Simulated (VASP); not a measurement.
# K2Nb2O (P4/mmm) in VASP: single point with PBE

Aim: the single point of K2Nb2O with PBE.

Program: VASP 6.6.1. These are calculated values, not measurements. Logs are shortened: lines on timing, memory, paths and dates and some standing lists are left out, and cuts for length are marked.

### Step 1. The cell of the first run

The structure is tetragonal, space group P4/mmm (No. 123). Conventional cell: a = 5.356 Å, b = 5.356 Å, c = 4.357 Å, α = 90.00°, β = 90.00°, γ = 90.00°. K (site symmetry 4/mmm) has 4 Nb at 2.68 Å within 3.5 Å. Within 2.9 Å of K (site symmetry 4/mmm) lie 2 O at 2.18 Å. Nb (site symmetry mmm) has 6 K at 2.68 to 3.45 Å and 2 O at 2.68 Å within 3.5 Å. O (site symmetry 4/mmm) has 2 K at 2.18 Å and 4 Nb at 2.68 Å within 2.9 Å.

The cell was generated, and may not be a known phase.

### Step 2. Single point, PBE

INCAR reads:

```
PREC = Accurate
ENCUT = 600
EDIFF = 1E-6
ISMEAR = 0
SIGMA = 0.1
LREAL = False
LASPH = True
NELM = 120
ALGO = Normal
ISIF = 2
LWAVE = False
LCHARG = True
GGA = PE
LELF = True
LVHAR = True
NBANDS = 33
GGA_COMPAT = False
```

KPOINTS reads:

```
regular mesh
0
Gamma
  4 4 4
```

POSCAR reads:

```
K2Nb2O
1.0
    5.3558615900      0.0000000000      0.0000000000
    0.0000000000      5.3558615900      0.0000000000
    0.0000000000      0.0000000000      4.3567294400
K Nb O
2 2 1
Direct
    0.0000000000      0.0000000000      0.0000000000
    0.5000000000      0.5000000000      0.5000000000
    0.5000000000      0.0000000000      0.0000000000
    0.0000000000      0.5000000000      0.0000000000
    0.5000000000      0.5000000000      0.0000000000
```

Potentials or basis: VASP PAW PBE potentials, release 64 (K_sv, Nb_sv, O).

Launch:

```sh
> cat potpaw_PBE.64/K_sv/POTCAR potpaw_PBE.64/Nb_sv/POTCAR potpaw_PBE.64/O/POTCAR > POTCAR
> mpirun -np 1 vasp_std > vasp.out
```

OUTCAR:

```text
PREC = Accurate
   ENCUT = 600
   EDIFF = 1E-6
   ISMEAR = 0
   LREAL = False
   LASPH = True
   NELM = 120
   ISIF = 2
   GGA = PE

 ion  position               nearest neighbor table
   1  0.000  0.000  0.000-   3 2.68   4 2.68   4 2.68   3 2.68
   2  0.500  0.500  0.500-   5 2.18   5 2.18
   3  0.500  0.000  0.000-   1 2.68   1 2.68
   4  0.000  0.500  0.000-   1 2.68   1 2.68
   5  0.500  0.500  0.000-   2 2.18   2 2.18

  LATTYP: Found a simple tetragonal cell.
 ALAT       =     5.3558615900
 C/A-ratio  =     0.8134507150

  Lattice vectors:

 A1 = (   5.3558615900,   0.0000000000,   0.0000000000)
 A2 = (   0.0000000000,   5.3558615900,   0.0000000000)
 A3 = (   0.0000000000,   0.0000000000,   4.3567294400)

Analysis of symmetry for initial positions (statically):
=====================================================================
 Subroutine PRICEL returns:
 Original cell was already a primitive cell.

 Routine SETGRP: Setting up the symmetry group for a
 simple tetragonal supercell.

 Subroutine GETGRP returns: Found 16 space group operations
 (whereof 16 operations were pure point group operations)
 out of a pool of 16 trial point group operations.

The static configuration has the point symmetry D_4h.

Analysis of symmetry for dynamics (positions and initial velocities):
=====================================================================
 Subroutine PRICEL returns:
 Original cell was already a primitive cell.

 Routine SETGRP: Setting up the symmetry group for a
 simple tetragonal supercell.

 Subroutine GETGRP returns: Found 16 space group operations
 (whereof 16 operations were pure point group operations)
 out of a pool of 16 trial point group operations.

The dynamic configuration has the point symmetry D_4h.

 Subroutine INISYM returns: Found 16 space group operations
 (whereof 16 operations are pure point group operations),
 and found     1 'primitive' translations

----------------------------------------------------------------------------------------

                                     Primitive cell

  volume of cell :     124.9739

  direct lattice vectors                    reciprocal lattice vectors
     5.355861590  0.000000000  0.000000000     0.186711322  0.000000000  0.000000000
     0.000000000  5.355861590  0.000000000     0.000000000  0.186711322  0.000000000
     0.000000000  0.000000000  4.356729440     0.000000000  0.000000000  0.229529975

  length of vectors
     5.355861590  5.355861590  4.356729440     0.186711322  0.186711322  0.229529975

  position of ions in fractional coordinates (direct lattice)
     0.000000000  0.000000000  0.000000000
     0.500000000  0.500000000  0.500000000
     0.500000000  0.000000000  0.000000000
     0.000000000  0.500000000  0.000000000
     0.500000000  0.500000000  0.000000000

  ion indices of the primitive-cell ions
   primitive index   ion index
                 1           1
                 2           2
                 3           3
                 4           4
                 5           5

----------------------------------------------------------------------------------------

 KPOINTS: regular mesh

Automatic generation of k-mesh.
 Grid dimensions read from file:
 generate k-points for:    4    4    4

 Generating k-lattice:

  Cartesian coordinates                     Fractional coordinates (reciprocal lattice)
     0.046677831  0.000000000  0.000000000     0.250000000  0.000000000  0.000000000
     0.000000000  0.046677831  0.000000000     0.000000000  0.250000000  0.000000000
     0.000000000  0.000000000  0.057382494     0.000000000  0.000000000  0.250000000

  Length of vectors
     0.046677831  0.046677831  0.057382494

  Shift w.r.t. Gamma in fractional coordinates (k-lattice)
     0.000000000  0.000000000  0.000000000

 Subroutine IBZKPT returns following result:
 ===========================================

 Found     18 irreducible k-points:

 Following reciprocal coordinates:
            Coordinates               Weight
  0.000000  0.000000  0.000000      1.000000
  0.250000  0.000000  0.000000      4.000000
  0.500000  0.000000  0.000000      2.000000
  0.250000  0.250000  0.000000      4.000000
  0.500000  0.250000  0.000000      4.000000
  0.500000  0.500000  0.000000      1.000000
[... 10 lines left out ...]
  0.500000  0.250000  0.500000      4.000000
  0.500000  0.500000  0.500000      1.000000
   k-points           NKPTS =     18   k-points in BZ     NKDIM =     18   number of bands    NBANDS=     33
   number of dos      NEDOS =    301   number of ions     NIONS =      5
   total plane-waves  NPLWV =  82944
   dimension x,y,z NGX =    48 NGY =   48 NGZ =   36
   dimension x,y,z NGXF=    96 NGYF=   96 NGZF=   72
   ions per type =               2   2   1
   NGX,Y,Z   is equivalent  to a cutoff of  14.90, 14.90, 13.74 a.u.
   NGXF,Y,Z  is equivalent  to a cutoff of  29.80, 29.80, 27.47 a.u.
 SYSTEM =  unknown system
   PREC   = accura    normal or accurate (medium, high low for compatibility)
   ISTART =      0    job   : 0-new  1-cont  2-samecut
   ICHARG =      2    charge: 1-file 2-atom 10-const
   ISPIN  =      1    spin polarized calculation?
   LNONCOLLINEAR =      F non collinear calculations
   LSORBIT =      F    spin-orbit coupling
   LASPH  =      T    aspherical Exc in radial PAW
   ENCUT  =  600.0 eV  44.10 Ry    6.64 a.u.  10.70 10.70  8.70*2*pi/ulx,y,z
   NELM   =    120;   NELMIN=  2; NELMDL= -5     # of ELM steps
   EDIFF  = 0.1E-05   stopping-criterion for ELM
   LREAL  =      F    real-space projection
[... 7 lines left out ...]
   TEBEG  =    0.0;   TEEND  =   0.0 temperature during run
   PSTRESS=    0.0 pullay stress
   NELECT =      50.0000    total number of electrons
   NUPDOWN=      -1.0000    fix difference up-down
   EMIN   =  10.00;   EMAX   =-10.00  energy-range for DOS
   EFERMI =   0.00;   METHOD = LEGACY
   ISMEAR =     0;   SIGMA  =   0.10  broadening in eV -4-tet -1-fermi 0-gaus
   EFERMI_NEDOS =   21; number of points for ismear=-14 and -15
   IALGO  =     38    algorithm
   IMIX   =      4    mixing-type and parameters
     AMIX     =   0.40;   BMIX     =  1.00
     AMIX_MAG =   1.60;   BMIX_MAG =  1.00
  volume/ion in A,a.u.               =      24.99       168.67
  Fermi-wavevector in a.u.,A,eV,Ry     =   1.206309  2.279593 19.798930  1.455180
  Thomas-Fermi vector in A             =   2.341980
   LORBIT       =      0    0 simple, 1 ext, 2 COOP (PROOUT), +10 PAW based schemes
   GGA     = PE    functional components
   LHFCALC =     F    Hartree Fock is set to
   AEXX    =    0.0000 exact exchange contribution
   IVDW    =     0    specifies the selected vdW correction
   LEPSILON=     F    determine dielectric tensor
   LRPA    =     F    only Hartree local field effects (RPA)
 non-spin polarized calculation
 Gauss-broadening in eV      SIGMA  =   0.10
  energy-cutoff  :      600.00
  volume of cell :      124.97
 maximum number of plane-waves:      4186
 NGX is ok and might be reduce to    48

 number of electron      49.9999998 magnetization

 Free energy of the ion-electron system (eV)
  ---------------------------------------------------
  ext. energy  EPLUGINS =         0.00000000
  ---------------------------------------------------
  free energy    TOTEN  =       -17.71896549 eV

  energy without entropy =      -17.65543965  energy(sigma->0) =      -17.68720257

 E-fermi :   3.6163     XC(G=0):  -9.2399

 val. band max:        3.5935839682   @ k =   0.5000   0.2500   0.0000
 cond. band min:       3.6206740019   @ k =   0.5000   0.2500   0.2500
 fundamental gap:      0.0270900337
 Fermi energy:         3.6162965820

 k-point     1 :       0.0000    0.0000    0.0000
  band No.  band energies     occupation
      1     -51.9384      2.00000
      2     -51.9322      2.00000
      3     -28.1713      2.00000
      4     -28.1713      2.00000
      5     -27.9317      2.00000
      6     -27.9280      2.00000
[... 25 lines left out ...]
     32       5.7958      0.00000
     33       7.4499      0.00000

 k-point     2 :       0.2500    0.0000    0.0000
  band No.  band energies     occupation
      1     -51.9374      2.00000
      2     -51.9331      2.00000
      3     -28.1732      2.00000
      4     -28.1696      2.00000
      5     -28.0544      2.00000
      6     -27.9302      2.00000
[... 25 lines left out ...]
     32       6.0613      0.00000
     33       7.0502      0.00000

 k-point     3 :       0.5000    0.0000    0.0000
  band No.  band energies     occupation
      1     -51.9352      2.00000
      2     -51.9352      2.00000
      3     -28.1725      2.00000
      4     -28.1678      2.00000
      5     -28.1527      2.00000
      6     -27.9314      2.00000
[... 25 lines left out ...]
     32       5.8530      0.00000
     33       7.7531      0.00000

 k-point     4 :       0.2500    0.2500    0.0000
  band No.  band energies     occupation
      1     -51.9368      2.00000
      2     -51.9337      2.00000
      3     -28.1945      2.00000
      4     -28.1645      2.00000
      5     -28.1532      2.00000
      6     -27.9290      2.00000
[... 25 lines left out ...]
     32       5.9206      0.00000
     33       6.3649      0.00000

 k-point     5 :       0.5000    0.2500    0.0000
  band No.  band energies     occupation
      1     -51.9352      2.00000
      2     -51.9352      2.00000
      3     -28.2552      2.00000
      4     -28.1963      2.00000
      5     -28.1460      2.00000
      6     -27.9265      2.00000
[... 388 lines left out ...]
 k-point    16 :       0.2500    0.2500    0.5000
  band No.  band energies     occupation
      1     -51.9365      2.00000
      2     -51.9334      2.00000
      3     -28.1922      2.00000
      4     -28.1627      2.00000
      5     -28.1525      2.00000
      6     -27.9389      2.00000
[... 25 lines left out ...]
     32       5.1960      0.00000
     33       6.0045      0.00000

 k-point    17 :       0.5000    0.2500    0.5000
  band No.  band energies     occupation
      1     -51.9350      2.00000
      2     -51.9350      2.00000
      3     -28.2534      2.00000
      4     -28.1931      2.00000
      5     -28.1453      2.00000
      6     -27.9357      2.00000
[... 25 lines left out ...]
     32       5.4690      0.00000
     33       5.8100      0.00000

 k-point    18 :       0.5000    0.5000    0.5000
  band No.  band energies     occupation
      1     -51.9350      2.00000
      2     -51.9350      2.00000
      3     -28.3319      2.00000
      4     -28.2036      2.00000
      5     -28.1360      2.00000
      6     -27.9352      2.00000
[... 25 lines left out ...]
     32       5.4239      0.00000
     33       6.4579      0.00000

------------------------ aborting loop because EDIFF is reached ----------------------------------------

  FORCE on cell =-STRESS in cart. coord.  units (eV):
  Direction    XX          YY          ZZ          XY          YZ          ZX
  --------------------------------------------------------------------------------------
  -------------------------------------------------------------------------------------
  Total       -3.2835621     -3.2835621      9.7317269      0.0000000      0.0000000      0.0000000
  in kB      -42.0955838    -42.0955838    124.7616805      0.0000000      0.0000000      0.0000000
  external PRESSURE =      13.5235043 kB  Pullay stress =       0.0000000 kB

 VOLUME and BASIS-vectors are now :
 -----------------------------------------------------------------------------
  energy-cutoff  :      600.00
  volume of cell :      124.97
      direct lattice vectors                 reciprocal lattice vectors
     5.355861590  0.000000000  0.000000000     0.186711322  0.000000000  0.000000000
     0.000000000  5.355861590  0.000000000     0.000000000  0.186711322  0.000000000
     0.000000000  0.000000000  4.356729440     0.000000000  0.000000000  0.229529975

 POSITION                                       TOTAL-FORCE (eV/Angst)
 -----------------------------------------------------------------------------------
      0.00000      0.00000      0.00000         0.000000      0.000000      0.000000
      2.67793      2.67793      2.17836         0.000000      0.000000      0.000000
      2.67793      0.00000      0.00000         0.000000      0.000000      0.000000
      0.00000      2.67793      0.00000         0.000000      0.000000      0.000000
      2.67793      2.67793      0.00000         0.000000      0.000000      0.000000
 -----------------------------------------------------------------------------------
    total drift:                                0.000000      0.000000      0.000000

  FREE ENERGIE OF THE ION-ELECTRON SYSTEM (eV)
  ---------------------------------------------------
  free  energy   TOTEN  =       -17.7189654945 eV

  energy  without entropy=      -17.6554396504  energy(sigma->0) =      -17.68720257
```

It took 2.7 min on 1 thread of Intel Xeon (Emerald Rapids), shared host; peak memory 0.32 GiB.

What came out:

```
Free energy            : -17.7190 eV
Pressure               : 1.4 GPa
Band gap on the k mesh : zero (bands 25 and 26 overlap by 0.88 eV)
```

Stress tensor (GPa, compression positive):
```
-4.21  0.00  0.00
 0.00 -4.21  0.00
 0.00  0.00 12.48
```

Levels at points of the mesh, in eV from the Fermi level:
```tsv
k point	band 21	band 22	band 23	band 24	band 25	band 26	band 27	band 28	band 29	band 30
(0.00, 0.00, 0.00)	-2.00	-1.01	-0.69	-0.60	-0.50	-0.50	-0.39	0.49	0.52	0.52
(0.50, 0.00, 0.00)	-1.31	-1.19	-0.45	-0.37	-0.23	-0.12	0.08	0.32	0.62	0.65
(0.50, 0.50, 0.00)	-0.87	-0.87	0.04	0.19	0.19	0.47	0.58	0.76	0.78	1.67
(0.00, 0.00, 0.50)	-1.86	-1.15	-0.95	-0.95	-0.37	0.05	0.41	0.41	0.57	1.08
(0.50, 0.00, 0.50)	-0.77	-0.60	-0.44	-0.25	-0.19	-0.16	0.06	0.76	1.10	1.16
(0.50, 0.50, 0.50)	-0.90	-0.20	0.17	0.17	0.38	0.49	1.07	1.07	1.37	1.37
```

Caveat: the k points lie up to 0.36 Å⁻¹ apart, too coarse for converged energies and pressures of a metal.

The gap in the log of VASP goes by the Fermi energy; the results here count the filled bands.